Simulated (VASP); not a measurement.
Write the native input for VASP 6.6.1 that does the following.

| Property | Result |
| --- | --- |
| Task | single point |
| Functional | PBE |
| Potentials or basis | VASP PAW PBE potentials, release 64 (Sr_sv, Pr_3, I), 4f in core |
| Cutoff | 500 eV |
| k mesh | 10 × 10 × 8 |
| Occupations | gaussian, width 0.1 eV |
| Spin | no spin polarisation |
| Dipole correction | no |
| Mended | yes |
| Further INCAR settings | ALGO = Normal; EDIFF = 1e-06; NBANDS = 21 |

The structure of SrPrI lies in POSCAR:

```
SrPrI
1.0
    5.1872669429      0.0000000000      0.0000000000
    0.0000000000      5.1872669429      0.0000000000
    0.0000000000      0.0000000000      6.2075548082
Sr Pr I
1 1 1
Direct
    0.5000000000      0.5000000000      0.5000000000
    0.0000000000      0.0000000000      0.5000000000
    0.0000000000      0.0000000000      0.0000000000
```

The cell was built from a structure type or drawn by symmetry, and may not be a known phase.

The input as run:

INCAR

```
SYSTEM = SrPrI
ALGO = Normal ; EDIFF = 1E-6
ENCUT = 500 ; GGA = PE
GGA_COMPAT = .False. ; ISIF = 2
ISMEAR = 0 ; LASPH = .True.
LCHARG = .True. ; LELF = .True.
LMAXMIX = 6 ; LREAL = .False.
LVHAR = .True. ; LWAVE = .False.
NBANDS = 21 ; NELM = 200
PREC = Accurate ; SIGMA = 0.1
```

KPOINTS

```
k-points
0
Gamma
  10 10 8
  0 0 0
```

Potentials or basis: VASP PAW PBE potentials, release 64 (Sr_sv, Pr_3, I), 4f in core.

Launch:

```sh
$ cat potpaw_PBE.64/Sr_sv/POTCAR potpaw_PBE.64/Pr_3/POTCAR potpaw_PBE.64/I/POTCAR > POTCAR
$ mpirun -np 1 vasp_std > vasp.out
```

Results of the run:

```yaml
Pressure: 0.0 GPa
Band_gap_on_the_k_mesh: zero (bands 14 and 15 overlap by 0.46 eV)
```

Caveat: spin-orbit coupling is left out, which moves the levels of the heavy elements; the 4f electrons are frozen in the core, so they carry no moment and show no levels; the run has no spin polarisation.

It took 5.3 min on 1 thread of Intel(R) Xeon(R) Platinum 8488C (Sapphire Rapids), on a shared host, peak memory 0.56 GiB.
